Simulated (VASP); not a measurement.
Sb, 4 atoms in the cell. Symmetry: P-3m1, No. 164, trigonal system. The conventional cell has a = 4.252 Å, b = 4.252 Å, c = 9.706 Å, α = 90.00°, β = 90.00°, γ = 120.00°. Sb (site symmetry 3m) has 3 Sb at 2.92 Å within 3.8 Å. Sb (site symmetry 3m) has 6 Sb at 2.92 to 3.48 Å within 3.8 Å. The cell was generated, and may not be a known phase.

| Item | Value |
| --- | --- |
| Program | VASP 6.6.1 |
| Task | relaxation of cell and atoms |
| Functional | PBE |
| Potentials or basis | VASP PAW PBE potentials, release 64 (Sb) |
| Cutoff | 600 eV |
| k mesh | 12 × 12 × 4 |
| Occupations | gaussian, width 0.01 eV |
| Spin | no spin polarisation |
| Dipole correction | no |
| Further INCAR settings | ALGO = Fast; EDIFF = 1e-06; IBRION = 2; EDIFFG = -0.01; NSW = 100; ISIF = 3 |

Potentials or basis: VASP PAW PBE potentials, release 64 (Sb).

Run with:

```sh
$ cat potpaw_PBE.64/Sb/POTCAR > POTCAR
$ mpirun -np 1 vasp_std > vasp.out
```

Hardware: 1 thread of AMD EPYC 9755 128-Core Processor, with other jobs on the host.

Q: How long does it take, and how much memory?

A: It took 11 min on 1 thread of AMD EPYC 9755 128-Core Processor (shared host), peak memory 0.39 GiB. Counts: scf iterations 36, k points 69, ion steps 6.
